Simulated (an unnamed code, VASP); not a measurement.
One calculation of Zr3SiF2, two programs

```
Zr Si F
1.0
     4.53473    0.00000    0.00000
    -2.26737    3.92719    0.00000
     0.00000    0.00000    5.84495
Zr Si F
3 1 2
Direct
  0.33333 0.66667 0.50000
  0.66667 0.33333 0.50000
  0.00000 0.00000 0.50000
  0.00000 0.00000 0.00000
  0.33333 0.66667 0.00000
  0.66667 0.33333 0.00000
```

Alike in both runs: task relaxation of cell and atoms; functional PBE; k mesh 6 × 6 × 4; occupations gaussian, width 0.1 eV; no spin polarisation.

|  | VASP | unnamed code |
| --- | --- | --- |
| version | VASP 6.6.1 | unnamed code |
| potentials or method | VASP PAW PBE potentials, release 64 (Zr_sv, Si, F_h) | scalar-relativistic, plane waves, PAW |
| plane-wave cutoff (eV) | 1350 | 420 |
| valence electrons in the cell | 54 | 54 |

```tsv
	VASP	unnamed code	unnamed code less VASP
gap on the k mesh at the Fermi level, each at its own relaxed structure (eV)	none	none	-
relaxed volume (Å³/atom)	19.67	19.67	+0.002
relaxed length of the cell vector where the two differ most in proportion (Å)	4.658	4.657	-0.0007
```

A gap of «none» marks a metal or a gap that the smearing closes.

Run times:

|  | VASP | unnamed code |
| --- | --- | --- |
| wall time | not given | 101 s |
| run on | 1 core | 1 thread |
| processor | Intel Xeon 6975P-C (Granite Rapids) | AMD EPYC 7R43 (Zen 3) |
| launch command | `mpirun -np 1 vasp_std > vasp.out` | `dft run input.yaml --threads 1 --pin off --max-ram 2560MiB --backend cpu --events-out ev --progress --plain --runs-dir out` |

Each run was timed once on a host shared with other jobs, which can slow it. The unnamed code's time covers its whole relaxation, of 11 steps. The unnamed code was a development build. These times show the scale of the cost.
